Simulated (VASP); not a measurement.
Input of a VASP 6.6.1 run:

INCAR

```
SYSTEM = Ir
PREC = Accurate ; ENCUT = 500
EDIFF = 1E-8 ; ISMEAR = -1
SIGMA = 0.15 ; LREAL = .False.
LASPH = .True. ; NELM = 120
ALGO = Normal ; ISIF = 3
LWAVE = .False. ; LCHARG = .False.
GGA = PS ; NBANDS = 16
IBRION = 6 ; NFREE = 2
POTIM = 0.015 ; NSW = 1
GGA_COMPAT = .False.
```

The input KPOINTS:

```
Automatic mesh
0
Gamma
  18 18 10
  0 0 0
```

File POSCAR:

```
Ir
1.0
    2.6878620592      0.0000000000      0.0000000000
   -1.3439310296      2.3277568251      0.0000000000
    0.0000000000      0.0000000000      4.3596411672
Ir
2
Direct
    0.6666666667      0.3333333333      0.7500000000
    0.3333333333      0.6666666667      0.2500000000
```

Potentials or basis: VASP PAW PBE potentials, release 64 (Ir).

Run with:

```console
$ cat potpaw_PBE.64/Ir/POTCAR > POTCAR
$ mpirun -np 1 vasp_std > vasp.out
```

What does it give for the Voigt bulk modulus?

463 GPa.

Estimate the highest phonon frequency at Γ.

225 cm⁻¹.

Clamped-ion elastic tensor (GPa):
```
783 280 316   0   0   0
280 783 316   0   0   0
316 316 778   0   0   0
  0   0   0 120   0   0
  0   0   0   0 120   0
  0   0   0   0   0 251
```

Pressure term: the cell is under a pressure of 16.3 GPa, the mean of the first three numbers on the first "in kB" line of OUTCAR. By convention, VASP's IBRION = 6 tables give the curvature of the energy in logarithmic strain, while the moduli and stability follow from the slopes of stress against strain. In a stressed cell the two differ by the pressure in the nine constants of the upper-left block (C11, C12, …, C33). So 16.3 GPa was added to those nine, and the others, such as C44, are unchanged. That makes C11 778 GPa in place of 762, and the Voigt bulk modulus 463 GPa in place of 447.

Caveat: the cell is under stress, which shifts elastic constants; the PAW data sets were made with another functional, which shifts forces and pressure a little.

Run time: the PBEsol elastic-constant run behind this (2 atoms in its input) took 18 min of wall time on one MPI rank of Intel Xeon 6975P-C (Granite Rapids). The host was shared with other jobs, which can slow a run.
